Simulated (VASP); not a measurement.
# CdGeAs2 (R3m) in VASP: further runs

CdGeAs2 is run at these levels: PBE, r2SCAN; tasks: single point.

All numbers are computed with VASP 6.6.1; they aren't measurements. Logs are shortened: lines on timing, memory, paths and dates and some standing lists are left out, and cuts for length are marked.

### Step 1. The cell of the first run

Symmetry: R3m, No. 160, trigonal system. Conventional cell: a = 4.186 Å, b = 4.186 Å, c = 20.552 Å, α = 90.00°, β = 90.00°, γ = 120.00°. Within 3.4 Å of Cd (site symmetry 3m) lie 4 As at 2.56 to 2.69 Å. Ge (site symmetry 3m) has 4 As at 2.37 to 2.60 Å within 3.1 Å. As (site symmetry 3m) has 1 Ge at 2.37 Å and 3 Cd at 2.56 Å within 3.1 Å. As (site symmetry 3m) has 3 Ge at 2.60 Å and 1 Cd at 2.69 Å within 3.4 Å.

### Step 2. Single point, PBE

INCAR reads:

```
SYSTEM = CdGeAs2
ALGO = Normal ; EDIFF = 1E-7
ENCUT = 520 ; GGA = PE
ISIF = 2 ; ISMEAR = -1
LASPH = .TRUE. ; LCHARG = .FALSE.
LREAL = .FALSE. ; LWAVE = .FALSE.
NBANDS = 26 ; NELM = 100
PREC = Accurate ; SIGMA = 0.02
```

KPOINTS reads:

```
k-points
0
G
  8 8 8
  0 0 0
```

POSCAR reads:

```
CdGeAs2
1.0
    2.0931546022      1.2084833730      6.8506798701
   -2.0931546022      1.2084833730      6.8506798701
    0.0000000000     -2.4169667461      6.8506798701
Cd Ge As
1 1 2
Direct
    1.0044413999      0.0044413999      0.0044413999
    0.4938003046      0.4938003046      0.4938003046
    0.3784075679      0.3784075679      0.3784075679
    0.8733507276      0.8733507276      0.8733507276
```

Potentials or basis: VASP PAW PBE potentials, release 64 (Cd, Ge_d, As).

Run with:

```bash
cat potpaw_PBE.64/Cd/POTCAR potpaw_PBE.64/Ge_d/POTCAR potpaw_PBE.64/As/POTCAR > POTCAR
mpirun -np 1 vasp_std > vasp.out
```

OUTCAR:

```text
SYSTEM = CdGeAs2
   EDIFF = 1E-7
   ENCUT = 520
   GGA = PE
   ISIF = 2
   ISMEAR = -1
   LASPH = .TRUE.
   LREAL = .FALSE.
   NELM = 100
   PREC = Accurate

 ion  position               nearest neighbor table
   1  0.004  0.004  0.004-   3 2.56   3 2.56   3 2.56   4 2.69
   2  0.494  0.494  0.494-   3 2.37   4 2.60   4 2.60   4 2.60
   3  0.378  0.378  0.378-   2 2.37   1 2.56   1 2.56   1 2.56
   4  0.873  0.873  0.873-   2 2.60   2 2.60   2 2.60   1 2.69

  LATTYP: Found a trigonal (rhomboedric) cell.
 ALAT       =     7.2645401048
 COS(alpha) =     0.8339586109

  Lattice vectors:

 A1 = (   2.0931546022,   1.2084833730,   6.8506798701)
 A2 = (  -2.0931546022,   1.2084833730,   6.8506798701)
 A3 = (   0.0000000000,  -2.4169667461,   6.8506798701)

Analysis of symmetry for initial positions (statically):
=====================================================================
 Subroutine PRICEL returns:
 Original cell was already a primitive cell.

 Routine SETGRP: Setting up the symmetry group for a
 trigonal (rhombohedral) supercell.

 Subroutine GETGRP returns: Found  6 space group operations
 (whereof  6 operations were pure point group operations)
 out of a pool of 12 trial point group operations.

The static configuration has the point symmetry C_3v.

Analysis of symmetry for dynamics (positions and initial velocities):
=====================================================================
 Subroutine PRICEL returns:
 Original cell was already a primitive cell.

 Routine SETGRP: Setting up the symmetry group for a
 trigonal (rhombohedral) supercell.

 Subroutine GETGRP returns: Found  6 space group operations
 (whereof  6 operations were pure point group operations)
 out of a pool of 12 trial point group operations.

The dynamic configuration has the point symmetry C_3v.

 Subroutine INISYM returns: Found  6 space group operations
 (whereof  6 operations are pure point group operations),
 and found     1 'primitive' translations

----------------------------------------------------------------------------------------

                                     Primitive cell

  volume of cell :     103.9745

  direct lattice vectors                    reciprocal lattice vectors
     2.093154602  1.208483373  6.850679870     0.238873899  0.137913910  0.048656971
    -2.093154602  1.208483373  6.850679870    -0.238873899  0.137913910  0.048656971
     0.000000000 -2.416966746  6.850679870     0.000000000 -0.275827819  0.048656971
[... 88 lines left out ...]
   EDIFF  = 0.1E-06   stopping-criterion for ELM
   LREAL  =      F    real-space projection
   EDIFFG = 0.1E-05   stopping-criterion for IOM
   NSW    =      0    number of steps for IOM
   IBRION =     -1    ionic relax: 0-MD 1-quasi-New 2-CG
   NFREE  =      0    steps in history (QN), initial steepest desc. (CG)
   ISIF   =      2    stress and relaxation
   ISYM   =      2    0-nonsym 1-usesym 2-fastsym
   POTIM  = 0.5000    time-step for ionic-motion
   TEBEG  =    0.0;   TEEND  =   0.0 temperature during run
   PSTRESS=    0.0 pullay stress
   NELECT =      36.0000    total number of electrons
   NUPDOWN=      -1.0000    fix difference up-down
   EMIN   =  10.00;   EMAX   =-10.00  energy-range for DOS
   EFERMI =   0.00;   METHOD = LEGACY
   ISMEAR =    -1;   SIGMA  =   0.02  broadening in eV -4-tet -1-fermi 0-gaus
   EFERMI_NEDOS =   21; number of points for ismear=-14 and -15
   IALGO  =     38    algorithm
   IMIX   =      4    mixing-type and parameters
     AMIX     =   0.40;   BMIX     =  1.00
     AMIX_MAG =   1.60;   BMIX_MAG =  1.00
  volume/ion in A,a.u.               =      25.99       175.41
  Fermi-wavevector in a.u.,A,eV,Ry     =   1.149565  2.172362 17.980081  1.321499
  Thomas-Fermi vector in A             =   2.286233
   LORBIT       =      0    0 simple, 1 ext, 2 COOP (PROOUT), +10 PAW based schemes
   GGA     = PE    functional components
   LHFCALC =     F    Hartree Fock is set to
   AEXX    =    0.0000 exact exchange contribution
   IVDW    =     0    specifies the selected vdW correction
   LEPSILON=     F    determine dielectric tensor
   LRPA    =     F    only Hartree local field effects (RPA)
 non-spin polarized calculation
  energy-cutoff  :      520.00
  volume of cell :      103.97
 maximum number of plane-waves:      2824
 NGX is ok and might be reduce to    54
   NGX = 27   NGY = 27   NGZ = 27

 number of electron      35.9999997 magnetization

 Free energy of the ion-electron system (eV)
  ---------------------------------------------------
  ext. energy  EPLUGINS =         0.00000000
  ---------------------------------------------------
  free energy    TOTEN  =       -14.52949578 eV

  energy without entropy =      -14.52812557  energy(sigma->0) =      -14.52881067

 E-fermi :   2.9626     XC(G=0):  -9.1897

 val. band max:        2.9517275764   @ k =   0.2500   0.1250   0.1250
 cond. band min:       2.9860344625   @ k =   0.1250   0.0000   0.0000
 fundamental gap:      0.0343068861
 Fermi energy:         2.9626466774

 k-point     1 :       0.0000    0.0000    0.0000
  band No.  band energies     occupation
      1     -22.2174      2.00000
      2     -22.2174      2.00000
      3     -22.1951      2.00000
      4     -22.1787      2.00000
      5     -22.1787      2.00000
      6      -9.8992      2.00000
[... 685 lines left out ...]
     25       9.0782      0.00000
     26      10.0581      0.00000

 [... further k-points ...]

------------------------ aborting loop because EDIFF is reached ----------------------------------------

  FORCE on cell =-STRESS in cart. coord.  units (eV):
  Direction    XX          YY          ZZ          XY          YZ          ZX
  --------------------------------------------------------------------------------------
  -------------------------------------------------------------------------------------
  Total        1.3873184      1.3873184      1.6324153      0.0000000     -0.0000000      0.0000000
  in kB       21.3776427     21.3776427     25.1544218      0.0000000     -0.0000000      0.0000000
  external PRESSURE =      22.6365691 kB  Pullay stress =       0.0000000 kB

 VOLUME and BASIS-vectors are now :
 -----------------------------------------------------------------------------
  energy-cutoff  :      520.00
  volume of cell :      103.97
      direct lattice vectors                 reciprocal lattice vectors
     2.093154602  1.208483373  6.850679870     0.238873899  0.137913910  0.048656971
    -2.093154602  1.208483373  6.850679870    -0.238873899  0.137913910  0.048656971
     0.000000000 -2.416966746  6.850679870     0.000000000 -0.275827819  0.048656971

 POSITION                                       TOTAL-FORCE (eV/Angst)
 -----------------------------------------------------------------------------------
      0.00000     -0.00000      0.09128         0.000000      0.000000     -0.074167
      0.00000     -0.00000     10.14860         0.000000     -0.000000      0.170098
      0.00000     -0.00000      7.77705         0.000000      0.000000     -0.165852
      0.00000     -0.00000     17.94914         0.000000     -0.000000      0.069921
 -----------------------------------------------------------------------------------
    total drift:                                0.000000     -0.000000      0.000306

  FREE ENERGIE OF THE ION-ELECTRON SYSTEM (eV)
  ---------------------------------------------------
  free  energy   TOTEN  =       -14.5294957766 eV

  energy  without entropy=      -14.5281255651  energy(sigma->0) =      -14.52881067
```

stdout:

```text
POSCAR found type information on POSCAR CdGeAs
 POSCAR found :  3 types and       4 ions
 scaLAPACK will be used
 LDA part: xc-table for (Slater+PW92), standard interpolation
 POSCAR, INCAR and KPOINTS ok, starting setup
 FFT: planning ... GRIDC
 FFT: planning ... GRID_SOFT
 FFT: planning ... GRID
 WAVECAR not read
 entering main loop
```

Run time: 4 min. Hardware: 1 thread of Intel Xeon 6975P-C (Granite Rapids), shared host; peak memory 0.51 GiB.

What came out:

```
Free energy            : -14.5295 eV
Pressure               : 2.3 GPa
Largest force          : 0.170 eV/Å
Band gap on the k mesh : zero (bands 18 and 19 overlap by 0.72 eV)
```

Forces on the atoms (eV/Å):
```
Cd   0.000  0.000 -0.074
Ge   0.000  0.000  0.170
As   0.000  0.000 -0.166
As   0.000  0.000  0.070
```

### Step 3. Single point, r2SCAN

POSCAR is that of step 2.

INCAR.step1 reads:

```
PREC     = Accurate       # precision mode
ENCUT    = 520            # plane-wave cutoff, eV
ISMEAR   = -1             # smearing method
SIGMA    = 0.02           # smearing width, eV
LREAL    = F              # projectors in reciprocal space
LASPH    = T              # aspherical terms in the spheres
NELM     = 100            # most SCF steps
NBANDS   = 26             # bands
GGA      = PE             # functional
ALGO     = Normal         # electronic algorithm
EDIFF    = 1E-4           # SCF threshold, eV
LWAVE    = T              # write WAVECAR
LCHARG   = F              # write CHGCAR
```

INCAR.step2 reads:

```
PREC     = Accurate       # precision mode
ENCUT    = 520            # plane-wave cutoff, eV
EDIFF    = 1E-6           # SCF threshold, eV
ISMEAR   = -1             # smearing method
SIGMA    = 0.02           # smearing width, eV
LREAL    = F              # projectors in reciprocal space
LASPH    = T              # aspherical terms in the spheres
NELM     = 100            # most SCF steps
ALGO     = Normal         # electronic algorithm
ISIF     = 2              # what is computed and relaxed
LWAVE    = F              # write WAVECAR
LCHARG   = T              # write CHGCAR
METAGGA  = R2SCAN         # meta-GGA
LMIXTAU  = T            
LELF     = T              # ELF
LVHAR    = T            
NBANDS   = 26             # bands
ISTART   = 1
```

KPOINTS reads:

```
Automatic mesh
0
Gamma
  8 8 8
```

Potentials or basis: VASP PAW PBE potentials, release 64 (Cd, Ge_d, As).

Run with:

```bash
cat potpaw_PBE.64/Cd/POTCAR potpaw_PBE.64/Ge_d/POTCAR potpaw_PBE.64/As/POTCAR > POTCAR
cp INCAR.step1 INCAR
mpirun -np 1 vasp_std > vasp.out
cp INCAR.step2 INCAR
mpirun -np 1 vasp_std > vasp.out
```

OUTCAR:

```text
PREC = Accurate
   ENCUT = 520
   EDIFF = 1E-6
   ISMEAR = -1
   LREAL = F
   LASPH = T
   NELM = 100
   ISIF = 2
   METAGGA = R2SCAN
   ISTART = 1

 ion  position               nearest neighbor table
   1  0.004  0.004  0.004-   3 2.56   3 2.56   3 2.56   4 2.69
   2  0.494  0.494  0.494-   3 2.37   4 2.60   4 2.60   4 2.60
   3  0.378  0.378  0.378-   2 2.37   1 2.56   1 2.56   1 2.56
   4  0.873  0.873  0.873-   2 2.60   2 2.60   2 2.60   1 2.69

  LATTYP: Found a trigonal (rhomboedric) cell.
 ALAT       =     7.2645401048
 COS(alpha) =     0.8339586109

  Lattice vectors:

 A1 = (   2.0931546022,   1.2084833730,   6.8506798701)
 A2 = (  -2.0931546022,   1.2084833730,   6.8506798701)
 A3 = (   0.0000000000,  -2.4169667461,   6.8506798701)

Analysis of symmetry for initial positions (statically):
=====================================================================
 Subroutine PRICEL returns:
 Original cell was already a primitive cell.

 Routine SETGRP: Setting up the symmetry group for a
 trigonal (rhombohedral) supercell.

 Subroutine GETGRP returns: Found  6 space group operations
 (whereof  6 operations were pure point group operations)
 out of a pool of 12 trial point group operations.

The static configuration has the point symmetry C_3v.

Analysis of symmetry for dynamics (positions and initial velocities):
=====================================================================
 Subroutine PRICEL returns:
 Original cell was already a primitive cell.

 Routine SETGRP: Setting up the symmetry group for a
 trigonal (rhombohedral) supercell.

 Subroutine GETGRP returns: Found  6 space group operations
 (whereof  6 operations were pure point group operations)
 out of a pool of 12 trial point group operations.

The dynamic configuration has the point symmetry C_3v.
[... 118 lines left out ...]
   ISMEAR =    -1;   SIGMA  =   0.02  broadening in eV -4-tet -1-fermi 0-gaus
   EFERMI_NEDOS =   21; number of points for ismear=-14 and -15
   IALGO  =     38    algorithm
   IMIX   =      4    mixing-type and parameters
     AMIX     =   0.40;   BMIX     =  1.00
     AMIX_MAG =   1.60;   BMIX_MAG =  1.00
  volume/ion in A,a.u.               =      25.99       175.41
  Fermi-wavevector in a.u.,A,eV,Ry     =   1.149565  2.172362 17.980081  1.321499
  Thomas-Fermi vector in A             =   2.286233
   LORBIT       =      0    0 simple, 1 ext, 2 COOP (PROOUT), +10 PAW based schemes
   METAGGA = R2SCAN    functional components
   LHFCALC =     F    Hartree Fock is set to
   AEXX    =    0.0000 exact exchange contribution
   IVDW    =     0    specifies the selected vdW correction
   LEPSILON=     F    determine dielectric tensor
   LRPA    =     F    only Hartree local field effects (RPA)
 non-spin polarized calculation
  energy-cutoff  :      520.00
  volume of cell :      103.97
 maximum number of plane-waves:      2824
 NGX is ok and might be reduce to    54
   NGX = 27   NGY = 27   NGZ = 27

 number of electron      35.9999997 magnetization

 Free energy of the ion-electron system (eV)
  ---------------------------------------------------
  ext. energy  EPLUGINS =         0.00000000
  ---------------------------------------------------
  free energy    TOTEN  =       -63.45572610 eV

  energy without entropy =      -63.45393997  energy(sigma->0) =      -63.45483303

 E-fermi :   2.8381     XC(G=0):  -9.7800

 val. band max:        2.8254601121   @ k =   0.5000   0.5000   0.1250
 cond. band min:       2.8552580287   @ k =   0.1250   0.0000   0.0000
 fundamental gap:      0.0297979166
 Fermi energy:         2.8380597684

 k-point     1 :       0.0000    0.0000    0.0000
  band No.  band energies     occupation
      1     -23.1983      2.00000
      2     -23.1983      2.00000
      3     -23.1749      2.00000
      4     -23.1552      2.00000
      5     -23.1552      2.00000
      6     -10.6680      2.00000
[... 685 lines left out ...]
     25       9.3151      0.00000
     26      10.3295      0.00000

 [... further k-points ...]

------------------------ aborting loop because EDIFF is reached ----------------------------------------

  FORCE on cell =-STRESS in cart. coord.  units (eV):
  Direction    XX          YY          ZZ          XY          YZ          ZX
  --------------------------------------------------------------------------------------
  -------------------------------------------------------------------------------------
  Total        0.1024017      0.1024017      0.0116303      0.0000000     -0.0000000     -0.0000000
  in kB        1.5779409      1.5779409      0.1792144      0.0000000     -0.0000000     -0.0000000
  external PRESSURE =       1.1116987 kB  Pullay stress =       0.0000000 kB

 VOLUME and BASIS-vectors are now :
 -----------------------------------------------------------------------------
  energy-cutoff  :      520.00
  volume of cell :      103.97
      direct lattice vectors                 reciprocal lattice vectors
     2.093154602  1.208483373  6.850679870     0.238873899  0.137913910  0.048656971
    -2.093154602  1.208483373  6.850679870    -0.238873899  0.137913910  0.048656971
     0.000000000 -2.416966746  6.850679870     0.000000000 -0.275827819  0.048656971

 POSITION                                       TOTAL-FORCE (eV/Angst)
 -----------------------------------------------------------------------------------
      0.00000     -0.00000      0.09128         0.000000      0.000000     -0.001718
      0.00000     -0.00000     10.14860         0.000000      0.000000     -0.044965
      0.00000     -0.00000      7.77705         0.000000     -0.000000      0.034402
      0.00000     -0.00000     17.94914         0.000000     -0.000000      0.012281
 -----------------------------------------------------------------------------------
    total drift:                                0.000000     -0.000000      0.000147

  FREE ENERGIE OF THE ION-ELECTRON SYSTEM (eV)
  ---------------------------------------------------
  free  energy   TOTEN  =       -63.4557260953 eV

  energy  without entropy=      -63.4539399674  energy(sigma->0) =      -63.45483303
```

OSZICAR.step1:

```text
N       E                     dE             d eps       ncg     rms          rms(c)
DAV:   1     0.286312870809E+03    0.28631E+03   -0.17142E+04  4090   0.222E+03
DAV:   2     0.206635643437E+02   -0.26565E+03   -0.25551E+03  3486   0.605E+02
DAV:   3    -0.136360050174E+02   -0.34300E+02   -0.33990E+02  4158   0.131E+02
DAV:   4    -0.149817639408E+02   -0.13458E+01   -0.13438E+01  3886   0.272E+01
DAV:   5    -0.150054731592E+02   -0.23709E-01   -0.23706E-01  4098   0.396E+00    0.681E+00
DAV:   6    -0.145500411627E+02    0.45543E+00   -0.93463E-01  4002   0.883E+00    0.479E+00
DAV:   7    -0.145301513839E+02    0.19890E-01   -0.34365E-01  3614   0.319E+00    0.212E+00
DAV:   8    -0.145292365377E+02    0.91485E-03   -0.42090E-02  3884   0.194E+00    0.323E-01
DAV:   9    -0.145290367922E+02    0.19975E-03   -0.32400E-03  4056   0.557E-01    0.120E-01
DAV:  10    -0.145293554614E+02   -0.31867E-03   -0.68976E-04  3738   0.156E-01    0.482E-02
DAV:  11    -0.145294687906E+02   -0.11333E-03   -0.14720E-04  3256   0.868E-02    0.197E-02
DAV:  12    -0.145294924678E+02   -0.23677E-04   -0.47216E-05  2306   0.480E-02
   1 F= -.14529492E+02 E0= -.14528808E+02  d E =-.136852E-02
```

Wall time 14 min (1 thread of Intel Xeon 6975P-C (Granite Rapids), shared host); peak memory 0.53 GiB.

What came out:

- Free energy: -63.4557 eV
- Pressure: 0.1 GPa
- Largest force: 0.045 eV/Å
- Band gap on the k mesh: zero (bands 18 and 19 overlap by 0.60 eV)

Forces in eV/Å, atoms in the order of the input:
```
Cd   0.000  0.000 -0.002
Ge   0.000  0.000 -0.045
As   0.000  0.000  0.034
As   0.000  0.000  0.012
```

Levels at points of the mesh, in eV from the Fermi level:
| k point | band 14 | band 15 | band 16 | band 17 | band 18 | band 19 | band 20 | band 21 | band 22 | band 23 |
| --- | --- | --- | --- | --- | --- | --- | --- | --- | --- | --- |
| (0.00, 0.00, 0.00) | -2.22 | -2.22 | -1.75 | -0.62 | 0.36 | 0.36 | 2.03 | 2.42 | 2.42 | 3.82 |
| (0.50, 0.00, 0.00) | -4.45 | -3.88 | -3.34 | -3.21 | -1.18 | 0.58 | 3.42 | 3.92 | 4.90 | 5.25 |
| (0.50, 0.50, 0.00) | -5.21 | -3.50 | -3.17 | -1.42 | -0.77 | -0.24 | 1.45 | 2.74 | 3.87 | 5.02 |
| (0.50, 0.50, 0.50) | -3.68 | -2.14 | -2.14 | -0.79 | 0.02 | 0.02 | 2.80 | 2.80 | 3.10 | 4.59 |

Caveat: the PAW data sets were made with another functional, which shifts forces and pressure a little.

The gap in the log of VASP goes by the Fermi energy; the results here count the filled bands.